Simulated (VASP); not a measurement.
# Ag (P6/mmm) in VASP: notebook

Ag is run at these levels: LDA; tasks: single point.

All numbers are computed with VASP 6.6.1; they aren't measurements. Logs are shortened: lines on timing, memory, paths and dates and some standing lists are left out, and cuts for length are marked.

### 1 The cell of the first run

The structure is hexagonal, space group P6/mmm (No. 191). Conventional cell: a = 2.410 Å, b = 2.410 Å, c = 2.317 Å, α = 90.00°, β = 90.00°, γ = 120.00°. Ag (site symmetry 6/mmm) has 8 Ag at 2.32 to 2.41 Å within 3.1 Å.

This isn't the form of Ag at room conditions, which is fcc.

### 2 Single point, LDA

Contents of INCAR:

```
SYSTEM = Ag
PREC = Accurate ; ENCUT = 500
EDIFF = 1E-6 ; ISMEAR = -1
SIGMA = 0.08 ; LREAL = .FALSE.
LASPH = .TRUE. ; NELM = 120
ALGO = Normal ; ISIF = 2
LWAVE = .FALSE. ; LCHARG = .FALSE.
NBANDS = 12 ; GGA_COMPAT = .FALSE.
```

Contents of KPOINTS:

```
regular mesh
0
G
  18 18 17
  0 0 0
```

Contents of POSCAR:

```
Ag
1.0
    2.4101712737      0.0000000000      0.0000000000
   -1.2050856368      2.0872695505      0.0000000000
    0.0000000000      0.0000000000      2.3172460849
Ag
1
Direct
    0.0000000000      0.0000000000      0.0000000000
```

Potentials or basis: VASP PAW LDA potentials, release 64 (Ag).

On the command line:

```sh
$ cat potpaw_LDA.64/Ag/POTCAR > POTCAR
$ mpirun -np 1 vasp_std > vasp.out
```

OUTCAR:

```text
SYSTEM = Ag
   PREC = Accurate
   ENCUT = 500
   EDIFF = 1E-6
   ISMEAR = -1
   LREAL = .FALSE.
   LASPH = .TRUE.
   NELM = 120
   ISIF = 2

 ion  position               nearest neighbor table
   1  0.000  0.000  0.000-

  LATTYP: Found a hexagonal cell.
 ALAT       =     2.4101712737
 C/A-ratio  =     0.9614445704

  Lattice vectors:

 A1 = (   2.4101712737,   0.0000000000,   0.0000000000)
 A2 = (  -1.2050856368,   2.0872695505,   0.0000000000)
 A3 = (   0.0000000000,   0.0000000000,   2.3172460849)

Analysis of symmetry for initial positions (statically):
=====================================================================
 Subroutine PRICEL returns:
 Original cell was already a primitive cell.

 Routine SETGRP: Setting up the symmetry group for a
 hexagonal supercell.

 Subroutine GETGRP returns: Found 24 space group operations
 (whereof 24 operations were pure point group operations)
 out of a pool of 24 trial point group operations.

The static configuration has the point symmetry D_6h.

Analysis of symmetry for dynamics (positions and initial velocities):
=====================================================================
 Subroutine PRICEL returns:
 Original cell was already a primitive cell.

 Routine SETGRP: Setting up the symmetry group for a
 hexagonal supercell.

 Subroutine GETGRP returns: Found 24 space group operations
 (whereof 24 operations were pure point group operations)
 out of a pool of 24 trial point group operations.

The dynamic configuration has the point symmetry D_6h.

 Subroutine INISYM returns: Found 24 space group operations
 (whereof 24 operations are pure point group operations),
 and found     1 'primitive' translations

----------------------------------------------------------------------------------------

                                     Primitive cell

  volume of cell :      11.6573

  direct lattice vectors                    reciprocal lattice vectors
     2.410171274  0.000000000  0.000000000     0.414908273  0.239547403  0.000000000
    -1.205085637  2.087269550  0.000000000     0.000000000  0.479094806  0.000000000
     0.000000000  0.000000000  2.317246085     0.000000000  0.000000000  0.431546743

  length of vectors
     2.410171274  2.410171274  2.317246085     0.479094806  0.479094806  0.431546743

  position of ions in fractional coordinates (direct lattice)
     0.000000000  0.000000000  0.000000000

[... 75 lines left out ...]
   EDIFF  = 0.1E-05   stopping-criterion for ELM
   LREAL  =      F    real-space projection
   EDIFFG = 0.1E-04   stopping-criterion for IOM
   NSW    =      0    number of steps for IOM
   IBRION =     -1    ionic relax: 0-MD 1-quasi-New 2-CG
   NFREE  =      0    steps in history (QN), initial steepest desc. (CG)
   ISIF   =      2    stress and relaxation
   ISYM   =      2    0-nonsym 1-usesym 2-fastsym
   POTIM  = 0.5000    time-step for ionic-motion
   TEBEG  =    0.0;   TEEND  =   0.0 temperature during run
   PSTRESS=    0.0 pullay stress
   NELECT =      11.0000    total number of electrons
   NUPDOWN=      -1.0000    fix difference up-down
   EMIN   =  10.00;   EMAX   =-10.00  energy-range for DOS
   EFERMI =   0.00;   METHOD = LEGACY
   ISMEAR =    -1;   SIGMA  =   0.08  broadening in eV -4-tet -1-fermi 0-gaus
   EFERMI_NEDOS =   21; number of points for ismear=-14 and -15
   IALGO  =     38    algorithm
   IMIX   =      4    mixing-type and parameters
     AMIX     =   0.40;   BMIX     =  1.00
     AMIX_MAG =   1.60;   BMIX_MAG =  1.00
  volume/ion in A,a.u.               =      11.66        78.67
  Fermi-wavevector in a.u.,A,eV,Ry     =   1.605731  3.034392 35.080892  2.578373
  Thomas-Fermi vector in A             =   2.702031
   LORBIT       =      0    0 simple, 1 ext, 2 COOP (PROOUT), +10 PAW based schemes
   GGA     = CA    functional components
   LHFCALC =     F    Hartree Fock is set to
   AEXX    =    0.0000 exact exchange contribution
   IVDW    =     0    specifies the selected vdW correction
   LEPSILON=     F    determine dielectric tensor
   LRPA    =     F    only Hartree local field effects (RPA)
 non-spin polarized calculation
  energy-cutoff  :      500.00
  volume of cell :       11.66
 maximum number of plane-waves:       315
 NGX is ok and might be reduce to    18

 number of electron      11.0000004 magnetization

 Free energy of the ion-electron system (eV)
  ---------------------------------------------------
  ext. energy  EPLUGINS =         0.00000000
  ---------------------------------------------------
  free energy    TOTEN  =        -1.91649701 eV

  energy without entropy =       -1.91325623  energy(sigma->0) =       -1.91487662

 E-fermi :  15.0504     XC(G=0): -14.8875

 val. band max:       14.9862582131   @ k =   0.2222   0.2222   0.1765
 cond. band min:      15.0694232164   @ k =   0.2222   0.0556   0.4118
 fundamental gap:      0.0831650032
 Fermi energy:        15.0504254581

 k-point     1 :       0.0000    0.0000    0.0000
  band No.  band energies     occupation
      1       3.8590      2.00000
      2       5.0574      2.00000
      3       8.0811      2.00000
      4       8.0811      2.00000
      5      12.0621      2.00000
      6      12.0621      2.00000
      7      31.4689      0.00000
      8      31.6759      0.00000
      9      39.4232      0.00000
     10      39.4232      0.00000
     11      41.2751      0.00000
     12      45.4673      0.00000
[... 331 lines left out ...]
 k-point    24 :       0.3889    0.1111    0.0000
  band No.  band energies     occupation
      1       5.2739      2.00000
      2       6.4873      2.00000
      3       9.6671      2.00000
      4      10.4828      2.00000
      5      11.3290      2.00000
      6      14.7459      1.95653
      7      21.8758      0.00000
      8      28.1298      0.00000
      9      35.6057      0.00000
     10      40.7160      0.00000
     11      42.0459      0.00000
     12      44.7990      0.00000

 [... further k-points ...]
[... 5 lines left out ...]
  --------------------------------------------------------------------------------------
  -------------------------------------------------------------------------------------
  Total       10.2181391     10.2181391     10.1628240      0.0000000      0.0000000      0.0000000
  in kB     1404.3772684   1404.3772684   1396.7747807      0.0000000      0.0000000      0.0000000
  external PRESSURE =    1401.8431058 kB  Pullay stress =       0.0000000 kB

 VOLUME and BASIS-vectors are now :
 -----------------------------------------------------------------------------
  energy-cutoff  :      500.00
  volume of cell :       11.66
      direct lattice vectors                 reciprocal lattice vectors
     2.410171274  0.000000000  0.000000000     0.414908273  0.239547403  0.000000000
    -1.205085637  2.087269550  0.000000000     0.000000000  0.479094806  0.000000000
     0.000000000  0.000000000  2.317246085     0.000000000  0.000000000  0.431546743

 POSITION                                       TOTAL-FORCE (eV/Angst)
 -----------------------------------------------------------------------------------
      0.00000      0.00000      0.00000         0.000000      0.000000      0.000000
 -----------------------------------------------------------------------------------
    total drift:                               -0.000000      0.000000      0.000000

  FREE ENERGIE OF THE ION-ELECTRON SYSTEM (eV)
  ---------------------------------------------------
  free  energy   TOTEN  =        -1.9164970121 eV

  energy  without entropy=       -1.9132562339  energy(sigma->0) =       -1.91487662
```

OSZICAR:

```text
N       E                     dE             d eps       ncg     rms          rms(c)
DAV:   1     0.536984702634E+02    0.53698E+02   -0.55161E+03  8032   0.848E+02
DAV:   2    -0.145062114219E+01   -0.55149E+02   -0.52604E+02  9428   0.212E+02
DAV:   3    -0.226089335188E+01   -0.81027E+00   -0.80997E+00  9456   0.258E+01
DAV:   4    -0.226299007187E+01   -0.20967E-02   -0.20966E-02  9380   0.139E+00
DAV:   5    -0.226300107222E+01   -0.11000E-04   -0.11001E-04  9636   0.868E-02    0.184E+01
DAV:   6    -0.198398658628E+01    0.27901E+00   -0.54969E-01  9556   0.714E+00    0.106E+01
DAV:   7    -0.192262291231E+01    0.61364E-01   -0.76676E-02 10348   0.252E+00    0.285E+00
DAV:   8    -0.191646600017E+01    0.61569E-02   -0.62119E-03  8912   0.909E-01    0.148E-01
DAV:   9    -0.191649555993E+01   -0.29560E-04   -0.25914E-05  9476   0.498E-02    0.369E-02
DAV:  10    -0.191649692572E+01   -0.13658E-05   -0.36883E-06  9632   0.137E-02    0.706E-03
DAV:  11    -0.191649701209E+01   -0.86370E-07   -0.56633E-08  5540   0.228E-03
   1 F= -.19164970E+01 E0= -.19148766E+01  d E =-.324078E-02
```

stdout:

```text
POSCAR found type information on POSCAR Ag
 POSCAR found :  1 types and       1 ions
 scaLAPACK will be used
 LDA part: xc-table for (Slater(with rela. corr.)+CA(PZ))
 , standard interpolation
 POSCAR, INCAR and KPOINTS ok, starting setup
 FFT: planning ... GRIDC
 FFT: planning ... GRID_SOFT
 FFT: planning ... GRID
 WAVECAR not read
 entering main loop
```

It took 22 s on 1 thread of Intel Xeon (Emerald Rapids), shared host; peak memory 0.15 GiB.

Results:

```yaml
Free_energy: -1.9165 eV
Pressure: 140.2 GPa
Band_gap_on_the_k_mesh: zero (an odd number of electrons rules out a gap without spin polarisation)
```

Stress tensor (GPa, compression positive):
```
140.44   0.00   0.00
  0.00 140.44   0.00
  0.00   0.00 139.68
```

Caveat: the cell stands under pressure.

### 3 Single point, LDA

Contents of INCAR:

```
SYSTEM = Ag
PREC     = Accurate       ! precision mode
ENCUT    = 500            ! plane-wave cutoff, eV
EDIFF    = 1E-6           ! SCF threshold, eV
ISMEAR   = -1             ! smearing method
SIGMA    = 0.08           ! smearing width, eV
LREAL    = .False.        ! projectors in reciprocal space
LASPH    = .True.         ! aspherical terms in the spheres
NELM     = 120            ! most SCF steps
ALGO     = Normal         ! electronic algorithm
ISIF     = 2              ! what is computed and relaxed
LWAVE    = .False.        ! write WAVECAR
LCHARG   = .False.        ! write CHGCAR
GGA      = CA             ! functional
NBANDS   = 12             ! bands
GGA_COMPAT= .False.
```

Contents of KPOINTS:

```
regular mesh
0
Gamma
  18 18 17
  0 0 0
```

Contents of POSCAR:

```
Ag
1.0
    2.4103267803      0.0000000000      0.0000000000
   -1.2051633901      2.0874042232      0.0000000000
    0.0000000000      0.0000000000      2.3175553326
Ag
1
Direct
    0.0000000000      0.0000000000      0.0000000000
```

Potentials or basis: VASP PAW LDA potentials, release 64 (Ag).

On the command line:

```sh
$ cat potpaw_LDA.64/Ag/POTCAR > POTCAR
$ mpirun -np 1 vasp_std > vasp.out
```

OUTCAR:

```text
SYSTEM = Ag
   PREC = Accurate
   ENCUT = 500
   EDIFF = 1E-6
   ISMEAR = -1
   LREAL = .False.
   LASPH = .True.
   NELM = 120
   ISIF = 2
   GGA = CA

 ion  position               nearest neighbor table
   1  0.000  0.000  0.000-

  LATTYP: Found a hexagonal cell.
 ALAT       =     2.4103267803
 C/A-ratio  =     0.9615108422

  Lattice vectors:

 A1 = (   2.4103267803,   0.0000000000,   0.0000000000)
 A2 = (  -1.2051633901,   2.0874042232,   0.0000000000)
 A3 = (   0.0000000000,   0.0000000000,   2.3175553326)

Analysis of symmetry for initial positions (statically):
=====================================================================
 Subroutine PRICEL returns:
 Original cell was already a primitive cell.

 Routine SETGRP: Setting up the symmetry group for a
 hexagonal supercell.

 Subroutine GETGRP returns: Found 24 space group operations
 (whereof 24 operations were pure point group operations)
 out of a pool of 24 trial point group operations.

The static configuration has the point symmetry D_6h.

Analysis of symmetry for dynamics (positions and initial velocities):
[... 168 lines left out ...]
      3       8.0771      2.00000
      4       8.0771      2.00000
      5      12.0562      2.00000
      6      12.0562      2.00000
      7      31.4644      0.00000
      8      31.6662      0.00000
      9      39.4160      0.00000
     10      39.4160      0.00000
     11      41.2636      0.00000
     12      45.4582      0.00000
[... 331 lines left out ...]
 k-point    24 :       0.3889    0.1111    0.0000
  band No.  band energies     occupation
      1       5.2708      2.00000
      2       6.4844      2.00000
      3       9.6618      2.00000
      4      10.4782      2.00000
      5      11.3233      2.00000
      6      14.7405      1.95625
      7      21.8687      0.00000
      8      28.1234      0.00000
      9      35.5979      0.00000
     10      40.7057      0.00000
     11      42.0370      0.00000
     12      44.7910      0.00000

 [... further k-points ...]

------------------------ aborting loop because EDIFF is reached ----------------------------------------

  FORCE on cell =-STRESS in cart. coord.  units (eV):
  Direction    XX          YY          ZZ          XY          YZ          ZX
  --------------------------------------------------------------------------------------
  -------------------------------------------------------------------------------------
  Total       10.2090672     10.2090672     10.1476113      0.0000000      0.0000000      0.0000000
  in kB     1402.7621858   1402.7621859   1394.3179262      0.0000000      0.0000000      0.0000000
  external PRESSURE =    1399.9474326 kB  Pullay stress =       0.0000000 kB

 VOLUME and BASIS-vectors are now :
 -----------------------------------------------------------------------------
  energy-cutoff  :      500.00
  volume of cell :       11.66
      direct lattice vectors                 reciprocal lattice vectors
     2.410326780  0.000000000  0.000000000     0.414881504  0.239531948  0.000000000
    -1.205163390  2.087404223  0.000000000     0.000000000  0.479063896  0.000000000
     0.000000000  0.000000000  2.317555333     0.000000000  0.000000000  0.431489158

 POSITION                                       TOTAL-FORCE (eV/Angst)
 -----------------------------------------------------------------------------------
      0.00000      0.00000      0.00000        -0.000000      0.000000      0.000000
 -----------------------------------------------------------------------------------
    total drift:                                0.000000      0.000000      0.000000

  FREE ENERGIE OF THE ION-ELECTRON SYSTEM (eV)
  ---------------------------------------------------
  free  energy   TOTEN  =        -1.9191719200 eV

  energy  without entropy=       -1.9159302188  energy(sigma->0) =       -1.91755107
```

It took 22 s on 1 thread of Intel Xeon 8481C, shared host; peak memory 0.15 GiB.

Results:

* Free energy: -1.9192 eV
* Pressure: 140.0 GPa
* Band gap on the k mesh: zero (an odd number of electrons rules out a gap without spin polarisation)

Levels at points of the mesh, in eV from the Fermi level:
| k point | band 2 | band 3 | band 4 | band 5 | band 6 | band 7 | band 8 | band 9 | band 10 | band 11 |
| --- | --- | --- | --- | --- | --- | --- | --- | --- | --- | --- |
| (0.00, 0.00, 0.00) | -9.99 | -6.97 | -6.97 | -2.99 | -2.99 | 16.42 | 16.62 | 24.37 | 24.37 | 26.22 |
| (0.50, 0.00, 0.00) | -8.55 | -5.53 | -3.53 | -2.57 | -1.75 | 6.19 | 14.86 | 19.92 | 24.53 | 25.00 |

Caveat: the cell stands under pressure.

The gap in the log of VASP goes by the Fermi energy; the results here count the filled bands.